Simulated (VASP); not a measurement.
# TePb (Immm) in VASP: single point with HSE06

Aim: the single point of TePb with HSE06.

Everything below comes from runs of VASP 6.6.1. Logs are shortened: lines on timing, memory, paths and dates and some standing lists are left out, and cuts for length are marked.

### 1 The cell of the first run

The structure is orthorhombic, space group Immm (No. 71). Conventional cell: a = 4.511 Å, b = 4.585 Å, c = 6.444 Å, α = 90.00°, β = 90.00°, γ = 90.00°. Pb (site symmetry mmm) has 6 Te at 3.22 Å within 4.2 Å. Within 4.2 Å of Te (site symmetry mmm) lie 6 Pb at 3.22 Å.

### 2 Single point, HSE06

File POSCAR:

```
TePb
1.0
   -0.0262100846      3.2159275118      3.2222347484
    3.2159275118     -0.0262100846      3.2222347484
    3.1897174272      3.1897174272      0.0000000000
Pb Te
1 1
Direct
    0.0000000000      0.0000000000      0.0000000000
    0.5000000000      0.5000000000      0.5000000000
```

File INCAR.step1:

```
  ALGO = Normal
  EDIFF = 1E-5
  ENCUT = 400
  GGA = PE
  GGA_COMPAT = False
  ISIF = 2
  ISMEAR = 0
  LASPH = True
  LCHARG = False
  LREAL = False
  LWAVE = True
  NBANDS = 17
  NELM = 120
  PREC = Accurate
  SIGMA = 0.01
```

File INCAR.step2:

```
  ALGO = Normal
  EDIFF = 1E-6
  ENCUT = 400
  GGA = PE
  GGA_COMPAT = False
  HFSCREEN = 0.2079
  ISIF = 2
  ISMEAR = 0
  ISTART = 1
  LASPH = True
  LCHARG = False
  LHFCALC = True
  LREAL = False
  LWAVE = False
  NBANDS = 17
  NELM = 120
  PREC = Accurate
  PRECFOCK = Normal
  SIGMA = 0.01
```

File KPOINTS:

```
k-points
0
Gamma
  4 4 4
```

Potentials or basis: VASP PAW PBE potentials, release 64 (Pb_d, Te).

Started as:

```console
$ cat potpaw_PBE.64/Pb_d/POTCAR potpaw_PBE.64/Te/POTCAR > POTCAR
$ cp INCAR.step1 INCAR
$ mpirun -np 1 vasp_std > vasp.out
$ cp INCAR.step2 INCAR
$ mpirun -np 1 vasp_std > vasp.out
```

OUTCAR:

```text
EDIFF = 1E-6
   ENCUT = 400
   GGA = PE
   HFSCREEN = 0.2079
   ISIF = 2
   ISMEAR = 0
   ISTART = 1
   LASPH = True
   LHFCALC = True
   LREAL = False
   NELM = 120
   PREC = Accurate
   PRECFOCK = Normal

 ion  position               nearest neighbor table
   1  0.000  0.000  0.000-   2 3.22   2 3.22   2 3.22   2 3.22   2 3.22   2 3.22
   2  0.500  0.500  0.500-   1 3.22   1 3.22   1 3.22   1 3.22   1 3.22   1 3.22

  LATTYP: Found a body centered orthorhombic cell.
 ALAT       =     4.5109416457
 B/A-ratio  =     1.0164341107
 C/A-ratio  =     1.4286306503

  Lattice vectors:

 A1 = (   0.0262100846,  -3.2159275118,  -3.2222347484)
 A2 = (  -0.0262100846,   3.2159275118,  -3.2222347484)
 A3 = (   3.2159275118,  -0.0262100846,   3.2222347484)

Analysis of symmetry for initial positions (statically):
=====================================================================
 Subroutine PRICEL returns:
 Original cell was already a primitive cell.

 Routine SETGRP: Setting up the symmetry group for a
 body centered orthorhombic supercell.

 Subroutine GETGRP returns: Found  8 space group operations
 (whereof  8 operations were pure point group operations)
 out of a pool of  8 trial point group operations.

The static configuration has the point symmetry D_2h.

Analysis of symmetry for dynamics (positions and initial velocities):
=====================================================================
 Subroutine PRICEL returns:
 Original cell was already a primitive cell.

 Routine SETGRP: Setting up the symmetry group for a
 body centered orthorhombic supercell.

 Subroutine GETGRP returns: Found  8 space group operations
 (whereof  8 operations were pure point group operations)
 out of a pool of  8 trial point group operations.

The dynamic configuration has the point symmetry D_2h.

 Subroutine INISYM returns: Found  8 space group operations
 (whereof  8 operations are pure point group operations),
 and found     1 'primitive' translations

----------------------------------------------------------------------------------------

                                     Primitive cell

  volume of cell :      66.6455

  direct lattice vectors                    reciprocal lattice vectors
    -0.026210085  3.215927512  3.222234748    -0.154219241  0.154219241  0.155171811
     3.215927512 -0.026210085  3.222234748     0.154219241 -0.154219241  0.155171811
     3.189717427  3.189717427  0.000000000     0.156753697  0.156753697 -0.155171811

  length of vectors
     4.552545827  4.552545827  4.510941646     0.267666657  0.267666657  0.270595148

  position of ions in fractional coordinates (direct lattice)
     0.000000000  0.000000000  0.000000000
     0.500000000  0.500000000  0.500000000

  ion indices of the primitive-cell ions
   primitive index   ion index
                 1           1
                 2           2

----------------------------------------------------------------------------------------

 KPOINTS: k-points

Automatic generation of k-mesh.
 Grid dimensions read from file:
 generate k-points for:    4    4    4

 Generating k-lattice:

  Cartesian coordinates                     Fractional coordinates (reciprocal lattice)
    -0.038554810  0.038554810  0.038792953     0.250000000  0.000000000  0.000000000
     0.038554810 -0.038554810  0.038792953     0.000000000  0.250000000  0.000000000
     0.039188424  0.039188424 -0.038792953     0.000000000  0.000000000  0.250000000

  Length of vectors
     0.066916664  0.066916664  0.067648787

  Shift w.r.t. Gamma in fractional coordinates (k-lattice)
     0.000000000  0.000000000  0.000000000

 Subroutine IBZKPT returns following result:
 ===========================================

 Found     18 irreducible k-points:

 Following reciprocal coordinates:
            Coordinates               Weight
  0.000000  0.000000  0.000000      1.000000
  0.250000  0.000000  0.000000      4.000000
  0.500000  0.000000  0.000000      2.000000
  0.250000  0.250000  0.000000      2.000000
  0.500000  0.250000  0.000000      4.000000
 -0.250000  0.250000  0.000000      2.000000
[... 10 lines left out ...]
  0.250000  0.250000  0.500000      2.000000
 -0.250000  0.250000  0.500000      2.000000
   k-points           NKPTS =     18   k-points in BZ     NKDIM =     64   number of bands    NBANDS=     17
   number of dos      NEDOS =    301   number of ions     NIONS =      2
   total plane-waves  NPLWV =  27000
   dimension x,y,z NGX =    30 NGY =   30 NGZ =   30
   dimension x,y,z NGXF=    60 NGYF=   60 NGZF=   60
   ions per type =               1   1
   NGX,Y,Z   is equivalent  to a cutoff of  10.96, 10.96, 11.06 a.u.
   NGXF,Y,Z  is equivalent  to a cutoff of  21.91, 21.91, 22.11 a.u.
 SYSTEM =  unknown system
   PREC   = accura    normal or accurate (medium, high low for compatibility)
   ISTART =      1    job   : 0-new  1-cont  2-samecut
   ICHARG =      0    charge: 1-file 2-atom 10-const
   ISPIN  =      1    spin polarized calculation?
   LNONCOLLINEAR =      F non collinear calculations
   LSORBIT =      F    spin-orbit coupling
   LASPH  =      T    aspherical Exc in radial PAW
   ENCUT  =  400.0 eV  29.40 Ry    5.42 a.u.   7.42  7.42  7.36*2*pi/ulx,y,z
   NELM   =    120;   NELMIN=  2; NELMDL=  0     # of ELM steps
   EDIFF  = 0.1E-05   stopping-criterion for ELM
   LREAL  =      F    real-space projection
   EDIFFG = 0.1E-04   stopping-criterion for IOM
   NSW    =      0    number of steps for IOM
   IBRION =     -1    ionic relax: 0-MD 1-quasi-New 2-CG
   NFREE  =      0    steps in history (QN), initial steepest desc. (CG)
   ISIF   =      2    stress and relaxation
   ISYM   =      3    0-nonsym 1-usesym 2-fastsym
   POTIM  = 0.5000    time-step for ionic-motion
   TEBEG  =    0.0;   TEEND  =   0.0 temperature during run
   PSTRESS=    0.0 pullay stress
   NELECT =      20.0000    total number of electrons
   NUPDOWN=      -1.0000    fix difference up-down
   EMIN   =  10.00;   EMAX   =-10.00  energy-range for DOS
   EFERMI =   0.00;   METHOD = LEGACY
   ISMEAR =     0;   SIGMA  =   0.01  broadening in eV -4-tet -1-fermi 0-gaus
   EFERMI_NEDOS =   21; number of points for ismear=-14 and -15
   IALGO  =     38    algorithm
   IMIX   =      1    mixing-type and parameters
     AMIX     =   0.40;   BMIX     =  1.00
     AMIX_MAG =   1.60;   BMIX_MAG =  1.00
  volume/ion in A,a.u.               =      33.32       224.87
  Fermi-wavevector in a.u.,A,eV,Ry     =   1.096044  2.071222 16.344841  1.201312
  Thomas-Fermi vector in A             =   2.232379
   LORBIT       =      0    0 simple, 1 ext, 2 COOP (PROOUT), +10 PAW based schemes
   GGA     = PE    functional components
   LHFCALC =     T    Hartree Fock is set to
   PRECFOCK=normal    Normal, Fast or Accurate (Low or Medium for compatibility)
   ENCUT4O =  -1.0   cutoff for four orbital integrals eV
   NKREDX  =     1    reduce k-point grid by
   NKREDY  =     1    reduce k-point grid by
   NKREDZ  =     1    reduce k-point grid by
   AEXX    =    0.2500 exact exchange contribution
   HFSCREEN=    0.2079 screening length (either q_TF or 0.3 A-1)
   HFSCREENC=   0.2079 screening length for correlation (either q_TF or 0.3 A-1)
   ENCUTFOCK=  -1.0 apply spherical cutoff to Coloumb kernel
   IVDW    =     0    specifies the selected vdW correction
   LEPSILON=     F    determine dielectric tensor
   LRPA    =     F    only Hartree local field effects (RPA)
 non-spin polarized calculation
 Gauss-broadening in eV      SIGMA  =   0.01
  energy-cutoff  :      400.00
  volume of cell :       66.65
 maximum number of plane-waves:      1243
 NGX is ok and might be reduce to    30

 number of electron      19.9999993 magnetization

 Free energy of the ion-electron system (eV)
  ---------------------------------------------------
  ext. energy  EPLUGINS =         0.00000000
  ---------------------------------------------------
  free energy    TOTEN  =        -8.95662173 eV

  energy without entropy =       -8.95662173  energy(sigma->0) =       -8.95662173

 E-fermi :   5.6154     XC(G=0):  -7.8048

 val. band max:        5.5639352152   @ k =   0.5000   0.0000   0.0000
 cond. band min:       6.5204188071   @ k =   0.0000   0.0000   0.5000
 fundamental gap:      0.9564835919
 Fermi energy:         5.6154077287

 k-point     1 :       0.0000    0.0000    0.0000
  band No.  band energies     occupation
      1     -13.0667      2.00000
      2     -13.0658      2.00000
      3     -13.0478      2.00000
      4     -13.0465      2.00000
      5     -13.0465      2.00000
      6      -7.8774      2.00000
[... 9 lines left out ...]
     16      11.9553      0.00000
     17      13.4722      0.00000

 k-point     2 :       0.2500    0.0000    0.0000
  band No.  band energies     occupation
      1     -13.0761      2.00000
      2     -13.0742      2.00000
      3     -13.0453      2.00000
      4     -13.0397      2.00000
      5     -13.0382      2.00000
      6      -7.2964      2.00000
[... 9 lines left out ...]
     16      13.1266      0.00000
     17      16.5965      0.00000

 k-point     3 :       0.5000    0.0000    0.0000
  band No.  band energies     occupation
      1     -13.0860      2.00000
      2     -13.0836      2.00000
      3     -13.0445      2.00000
      4     -13.0306      2.00000
      5     -13.0292      2.00000
      6      -6.2675      2.00000
[... 9 lines left out ...]
     16      15.6236      0.00000
     17      15.6387      0.00000

 k-point     4 :       0.2500    0.2500    0.0000
  band No.  band energies     occupation
      1     -13.0973      2.00000
      2     -13.0600      2.00000
      3     -13.0519      2.00000
      4     -13.0350      2.00000
      5     -13.0332      2.00000
      6      -7.1073      2.00000
[... 9 lines left out ...]
     16      14.7715      0.00000
     17      14.7993      0.00000
[... 223 lines left out ...]
      1     -13.1375      2.00000
      2     -13.0577      2.00000
      3     -13.0547      2.00000
      4     -13.0201      2.00000
      5     -13.0192      2.00000
      6      -5.9418      2.00000
[... 9 lines left out ...]
     16      17.2606      0.00000
     17      17.4729      0.00000

 k-point    17 :       0.2500    0.2500    0.5000
  band No.  band energies     occupation
      1     -13.0876      2.00000
      2     -13.0818      2.00000
      3     -13.0421      2.00000
      4     -13.0337      2.00000
      5     -13.0320      2.00000
      6      -6.4412      2.00000
[... 9 lines left out ...]
     16      15.0323      0.00000
     17      15.7661      0.00000

 k-point    18 :      -0.2500    0.2500    0.5000
  band No.  band energies     occupation
      1     -13.1171      2.00000
      2     -13.0703      2.00000
      3     -13.0411      2.00000
      4     -13.0381      2.00000
      5     -13.0192      2.00000
      6      -5.7716      2.00000
[... 9 lines left out ...]
     16      17.4089      0.00000
     17      17.5129      0.00000

------------------------ aborting loop because EDIFF is reached ----------------------------------------

  FORCE on cell =-STRESS in cart. coord.  units (eV):
  Direction    XX          YY          ZZ          XY          YZ          ZX
  --------------------------------------------------------------------------------------
  -------------------------------------------------------------------------------------
  Total        0.6781728      0.6781728      0.5630063      0.1174614      0.0000000      0.0000000
  in kB       16.3034719     16.3034719     13.5348367      2.8238057      0.0000000      0.0000000
  external PRESSURE =      15.3805935 kB  Pullay stress =       0.0000000 kB

 VOLUME and BASIS-vectors are now :
 -----------------------------------------------------------------------------
  energy-cutoff  :      400.00
  volume of cell :       66.65
      direct lattice vectors                 reciprocal lattice vectors
    -0.026210085  3.215927512  3.222234748    -0.154219241  0.154219241  0.155171811
     3.215927512 -0.026210085  3.222234748     0.154219241 -0.154219241  0.155171811
     3.189717427  3.189717427  0.000000000     0.156753697  0.156753697 -0.155171811

 POSITION                                       TOTAL-FORCE (eV/Angst)
 -----------------------------------------------------------------------------------
      0.00000      0.00000      0.00000         0.000000      0.000000      0.000000
      3.18972      3.18972      3.22223        -0.000000      0.000000     -0.000000
 -----------------------------------------------------------------------------------
    total drift:                               -0.000000     -0.000001     -0.000001

  FREE ENERGIE OF THE ION-ELECTRON SYSTEM (eV)
  ---------------------------------------------------
  free  energy   TOTEN  =        -8.9566217263 eV

  energy  without entropy=       -8.9566217263  energy(sigma->0) =       -8.95662173
```

It took 21 min on 1 thread of Oxide Virtual Turin-like, shared host; peak memory 0.25 GiB.

Results:

| Item | Value |
| --- | --- |
| Free energy | -8.9566 eV |
| Pressure | 1.5 GPa |
| Band gap on the k mesh | 0.96 eV (least direct gap 1.04 eV) |

Levels at points of the mesh, in eV from the valence-band top:
```
           k point  band 6  band 7  band 8  band 9  band 10  band 11  band 12  band 13  band 14  band 15
(0.00, 0.00, 0.00)  -13.44   -5.95   -1.77   -1.68    -1.62     4.69     4.71     4.76     6.19     6.28
(0.50, 0.00, 0.00)  -11.83   -9.55   -1.21   -1.16     0.00     1.04     1.57     1.63     9.08     9.78
(0.50, 0.50, 0.00)  -11.52   -7.92   -5.23   -3.40    -3.23     3.60     6.24     6.31     7.60    10.90
(0.00, 0.00, 0.50)  -11.80   -9.50   -1.25   -1.22    -0.09     0.96     1.50     1.54     9.13     9.93
(0.50, 0.00, 0.50)  -11.51   -7.94   -5.24   -3.33    -3.31     3.59     6.24     6.28     7.63    10.88
```

Caveat: the k points lie up to 0.43 Å⁻¹ apart; the PAW data sets were made with another functional, which shifts forces and pressure a little; spin-orbit coupling is left out, which moves the levels of the heavy elements. A k mesh can miss the band edges.
